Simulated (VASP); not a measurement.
# Al in VASP: single point with PBE

Aim: the single point of Al with PBE.

Program: VASP 6.6.1. These are calculated values, not measurements. Logs are shortened: lines on timing, memory, paths and dates and some standing lists are left out, and cuts for length are marked.

## Step 1: The cell of the first run

The cell holds a slab with vacuum, 3 atoms: a = 3.003 Å, b = 3.003 Å, c = 22.518 Å, α = 90.00°, β = 90.00°, γ = 120.00°.

## Step 2: Single point, PBE

The input, INCAR:

```
PREC = Accurate
ENCUT = 400
EDIFF = 1E-6
ISMEAR = 1
SIGMA = 0.1
LREAL = F
LASPH = T
NELM = 120
ALGO = Normal
ISIF = 2
LWAVE = F
LCHARG = F
LDIPOL = T
IDIPOL = 3
DIPOL = 0.5 0.5 0.627
GGA = PE
NBANDS = 12
GGA_COMPAT = F
NELMDL = -8
```

The input, KPOINTS:

```
Automatic mesh
0
Gamma
  15 15 1
```

The input, POSCAR:

```
Al
1.0
    3.0028735719      0.0000000291      0.0000000000
   -1.5014368112      2.6005647831      0.0000000000
    0.0000000000      0.0000000000     22.5181124667
Al
3
Direct
    0.0000000000      1.0000000000      0.5271798298
    0.6666666667      0.3333333333      0.6275283660
    0.3333333333      0.6666666667      0.7274950369
```

Potentials or basis: VASP PAW PBE potentials, release 64 (Al).

Started as:

```bash
$ cat potpaw_PBE.64/Al/POTCAR > POTCAR
$ mpirun -np 1 vasp_std > vasp.out
```

OUTCAR:

```text
PREC = Accurate
   ENCUT = 400
   EDIFF = 1E-6
   ISMEAR = 1
   LREAL = F
   LASPH = T
   NELM = 120
   ISIF = 2
   GGA = PE
   NELMDL = -8

 ion  position               nearest neighbor table
   1  0.000  0.000  0.527-   2 2.85   2 2.85   2 2.85
   2  0.667  0.333  0.628-   3 2.84   3 2.84   3 2.84   1 2.85   1 2.85   1 2.85
   3  0.333  0.667  0.727-   2 2.84   2 2.84   2 2.84

  LATTYP: Found a hexagonal cell.
 ALAT       =     3.0028735719
 C/A-ratio  =     7.4988546562

  Lattice vectors:

 A1 = (   3.0028735719,   0.0000000291,   0.0000000000)
 A2 = (  -1.5014368112,   2.6005647831,   0.0000000000)
 A3 = (   0.0000000000,   0.0000000000,  22.5181124667)

Analysis of symmetry for initial positions (statically):
=====================================================================
 Subroutine PRICEL returns:
 Original cell was already a primitive cell.

 Routine SETGRP: Setting up the symmetry group for a
 hexagonal supercell.

 Subroutine GETGRP returns: Found  6 space group operations
 (whereof  6 operations were pure point group operations)
 out of a pool of 24 trial point group operations.

The static configuration has the point symmetry C_3v.

Analysis of symmetry for dynamics (positions and initial velocities):
=====================================================================
 Subroutine PRICEL returns:
 Original cell was already a primitive cell.

 Routine SETGRP: Setting up the symmetry group for a
 hexagonal supercell.

 Subroutine GETGRP returns: Found  6 space group operations
 (whereof  6 operations were pure point group operations)
 out of a pool of 24 trial point group operations.

The dynamic configuration has the point symmetry C_3v.

 Subroutine INISYM returns: Found  6 space group operations
 (whereof  6 operations are pure point group operations),
 and found     1 'primitive' translations

----------------------------------------------------------------------------------------

                                     Primitive cell

  volume of cell :     175.8477

  direct lattice vectors                    reciprocal lattice vectors
     3.002873572  0.000000029  0.000000000     0.333014351  0.192265930  0.000000000
    -1.501436811  2.600564783  0.000000000    -0.000000004  0.384531853  0.000000000
     0.000000000  0.000000000 22.518112467     0.000000000  0.000000000  0.044408696

  length of vectors
     3.002873572  3.002873572 22.518112467     0.384531853  0.384531853  0.044408696

  position of ions in fractional coordinates (direct lattice)
     0.000000000  0.000000000  0.527179830
     0.666666667  0.333333333  0.627528366
     0.333333333  0.666666667  0.727495037

  ion indices of the primitive-cell ions
   primitive index   ion index
                 1           1
                 2           2
                 3           3

----------------------------------------------------------------------------------------

 KPOINTS: Automatic mesh

Automatic generation of k-mesh.
 Grid dimensions read from file:
 generate k-points for:   15   15    1

 Generating k-lattice:

  Cartesian coordinates                     Fractional coordinates (reciprocal lattice)
     0.022200957  0.012817729  0.000000000     0.066666667  0.000000000  0.000000000
    -0.000000000  0.025635457  0.000000000     0.000000000  0.066666667  0.000000000
     0.000000000  0.000000000  0.044408696     0.000000000  0.000000000  1.000000000

  Length of vectors
     0.025635457  0.025635457  0.044408696

  Shift w.r.t. Gamma in fractional coordinates (k-lattice)
     0.000000000  0.000000000  0.000000000

 Subroutine IBZKPT returns following result:
 ===========================================

 Found     27 irreducible k-points:

 Following reciprocal coordinates:
            Coordinates               Weight
  0.000000  0.000000  0.000000      1.000000
  0.066667  0.000000  0.000000      6.000000
  0.133333  0.000000  0.000000      6.000000
  0.200000  0.000000  0.000000      6.000000
  0.266667  0.000000  0.000000      6.000000
  0.333333  0.000000  0.000000      6.000000
[... 16 lines left out ...]
  0.333333  0.200000  0.000000     12.000000
  0.400000  0.200000  0.000000      6.000000
 [... further k-points ...]
   k-points           NKPTS =     27   k-points in BZ     NKDIM =     27   number of bands    NBANDS=     12
   number of dos      NEDOS =    301   number of ions     NIONS =      3
   total plane-waves  NPLWV =  60000
   dimension x,y,z NGX =    20 NGY =   20 NGZ =  150
   dimension x,y,z NGXF=    40 NGYF=   40 NGZF=  300
   ions per type =               3
   NGX,Y,Z   is equivalent  to a cutoff of  11.07, 11.07, 11.07 a.u.
   NGXF,Y,Z  is equivalent  to a cutoff of  22.14, 22.14, 22.15 a.u.
 SYSTEM =  unknown system
   PREC   = accura    normal or accurate (medium, high low for compatibility)
   ISTART =      0    job   : 0-new  1-cont  2-samecut
   ICHARG =      2    charge: 1-file 2-atom 10-const
   ISPIN  =      1    spin polarized calculation?
   LNONCOLLINEAR =      F non collinear calculations
   LSORBIT =      F    spin-orbit coupling
   LASPH  =      T    aspherical Exc in radial PAW
   ENCUT  =  400.0 eV  29.40 Ry    5.42 a.u.   4.90  4.90 36.72*2*pi/ulx,y,z
   NELM   =    120;   NELMIN=  2; NELMDL= -8     # of ELM steps
   EDIFF  = 0.1E-05   stopping-criterion for ELM
   LREAL  =      F    real-space projection
   EDIFFG = 0.1E-04   stopping-criterion for IOM
   NSW    =      0    number of steps for IOM
   IBRION =     -1    ionic relax: 0-MD 1-quasi-New 2-CG
   NFREE  =      0    steps in history (QN), initial steepest desc. (CG)
   ISIF   =      2    stress and relaxation
   ISYM   =      2    0-nonsym 1-usesym 2-fastsym
   POTIM  = 0.5000    time-step for ionic-motion
   TEBEG  =    0.0;   TEEND  =   0.0 temperature during run
   PSTRESS=    0.0 pullay stress
   NELECT =       9.0000    total number of electrons
   NUPDOWN=      -1.0000    fix difference up-down
   EMIN   =  10.00;   EMAX   =-10.00  energy-range for DOS
   EFERMI =   0.00;   METHOD = LEGACY
   ISMEAR =     1;   SIGMA  =   0.10  broadening in eV -4-tet -1-fermi 0-gaus
   EFERMI_NEDOS =   21; number of points for ismear=-14 and -15
   IALGO  =     38    algorithm
   IMIX   =      4    mixing-type and parameters
     AMIX     =   0.40;   BMIX     =  1.00
     AMIX_MAG =   1.60;   BMIX_MAG =  1.00
  volume/ion in A,a.u.               =      58.62       395.56
  Fermi-wavevector in a.u.,A,eV,Ry     =   0.607822  1.148618  5.026648  0.369448
  Thomas-Fermi vector in A             =   1.662426
   LORBIT       =      0    0 simple, 1 ext, 2 COOP (PROOUT), +10 PAW based schemes
   GGA     = PE    functional components
   LHFCALC =     F    Hartree Fock is set to
   AEXX    =    0.0000 exact exchange contribution
   IVDW    =     0    specifies the selected vdW correction
   LEPSILON=     F    determine dielectric tensor
   LRPA    =     F    only Hartree local field effects (RPA)
 non-spin polarized calculation
 Methfessel and Paxton  Order N= 1 SIGMA  =   0.10
  energy-cutoff  :      400.00
  volume of cell :      175.85
 maximum number of plane-waves:      3247
 NGX is ok and might be reduce to    20

 dipolmoment           0.000000      0.000000     -0.003583 electrons x Angstroem

 number of electron       9.0000000 magnetization

 dipolmoment           0.000000      0.000000      0.000115 electrons x Angstroem

 Free energy of the ion-electron system (eV)
  ---------------------------------------------------
  ext. energy  EPLUGINS =         0.00000000
  ---------------------------------------------------
  free energy    TOTEN  =       -10.31076751 eV

  energy without entropy =      -10.30897544  energy(sigma->0) =      -10.31017015

 E-fermi :  -0.5681     XC(G=0):  -3.8122

 val. band max:       -0.6201254747   @ k =   0.4667   0.0667   0.0000
 cond. band min:      -0.5422901170   @ k =   0.3333   0.2667   0.0000
 fundamental gap:      0.0778353577
 Fermi energy:        -0.5681440269

 k-point     1 :       0.0000    0.0000    0.0000
  band No.  band energies     occupation
      1     -10.7328      2.00000
      2      -8.9448      2.00000
      3      -6.1180      2.00000
      4      -3.1211      2.00000
      5       0.4743     -0.00000
      6       2.7077      0.00000
      7       3.3767      0.00000
      8       4.2767      0.00000
      9       4.4332      0.00000
     10       6.3811      0.00000
     11       6.4556      0.00000
     12       8.7976      0.00000

 k-point     2 :       0.0667    0.0000    0.0000
  band No.  band energies     occupation
      1     -10.6359      2.00000
      2      -8.8487      2.00000
      3      -6.0219      2.00000
      4      -3.0301      2.00000
      5       0.5652     -0.00000
      6       2.8018      0.00000
      7       3.4739      0.00000
      8       4.3724      0.00000
      9       4.5251      0.00000
     10       6.4440      0.00000
     11       6.5407      0.00000
     12       7.1862      0.00000

 k-point     3 :       0.1333    0.0000    0.0000
  band No.  band energies     occupation
      1     -10.3456      2.00000
      2      -8.5607      2.00000
      3      -5.7344      2.00000
      4      -2.7574      2.00000
      5       0.8339     -0.00000
      6       3.0756      0.00000
      7       3.7619      0.00000
      8       4.6110      0.00000
      9       4.7302      0.00000
     10       5.0730      0.00000
     11       6.4752      0.00000
     12       6.7534      0.00000
[... 286 lines left out ...]
 k-point    23 :       0.3333    0.2000    0.0000
  band No.  band energies     occupation
      1      -6.0583      2.00000
      2      -4.3289      2.00000
      3      -3.2632      2.00000
      4      -1.6660      2.00000
      5      -1.3569      2.00000
      6      -0.5038      0.12261
      7       1.1104     -0.00000
      8       1.1648     -0.00000
      9       1.7359      0.00000
     10       3.7685      0.00000
     11       4.2852      0.00000
     12       5.2696      0.00000

 k-point    24 :       0.4000    0.2000    0.0000
  band No.  band energies     occupation
      1      -4.7967      2.00000
      2      -4.7107      2.00000
      3      -3.2167      2.00000
      4      -2.7801      2.00000
      5      -0.7127      2.06001
      6      -0.3561     -0.01061
      7       0.0876     -0.00000
      8       1.1712     -0.00000
      9       2.5525      0.00000
     10       2.7727      0.00000
     11       4.0400      0.00000
     12       5.8664      0.00000

 [... further k-points ...]

------------------------ aborting loop because EDIFF is reached ----------------------------------------

 vacuum level on the upper side and lower side of the slab       (xc-potential included)        -0.141        -0.146

  FORCE on cell =-STRESS in cart. coord.  units (eV):
  Direction    XX          YY          ZZ          XY          YZ          ZX
  --------------------------------------------------------------------------------------
  -------------------------------------------------------------------------------------
  Total       -3.4260040     -3.4260040      0.6611607      0.0000000     -0.0000000      0.0000000
  in kB      -31.2148850    -31.2148850      6.0239440      0.0000000     -0.0000000      0.0000000
  external PRESSURE =     -18.8019420 kB  Pullay stress =       0.0000000 kB

 VOLUME and BASIS-vectors are now :
 -----------------------------------------------------------------------------
  energy-cutoff  :      400.00
  volume of cell :      175.85
      direct lattice vectors                 reciprocal lattice vectors
     3.002873572  0.000000029  0.000000000     0.333014351  0.192265930  0.000000000
    -1.501436811  2.600564783  0.000000000    -0.000000004  0.384531853  0.000000000
     0.000000000  0.000000000 22.518112467     0.000000000  0.000000000  0.044408696

 POSITION                                       TOTAL-FORCE (eV/Angst)
 -----------------------------------------------------------------------------------
      0.00000      0.00000     11.87109         0.000000     -0.000000     -0.135938
      1.50144      0.86685     14.13075         0.000000     -0.000000     -0.024235
     -0.00000      1.73371     16.38182        -0.000000      0.000000      0.160173
 -----------------------------------------------------------------------------------
    total drift:                               -0.000000      0.000000     -0.000019

  FREE ENERGIE OF THE ION-ELECTRON SYSTEM (eV)
  ---------------------------------------------------
  free  energy   TOTEN  =       -10.3107675088 eV

  energy  without entropy=      -10.3089754405  energy(sigma->0) =      -10.31017015

 vacuum level on the upper side and lower side of the slab         3.429         3.424
```

Wall time 77 s (1 thread of Intel Xeon (Emerald Rapids), shared host); peak memory 0.23 GiB.

Results:

```
Free energy            : -10.3108 eV
Largest force          : 0.160 eV/Å
Band gap on the k mesh : zero (an odd number of electrons rules out a gap without spin polarisation)
```

Forces on the atoms (eV/Å):
```
Al   0.000  0.000 -0.136
Al   0.000  0.000 -0.024
Al   0.000  0.000  0.160
```

The gap in the log of VASP goes by the Fermi energy; the results here count the filled bands.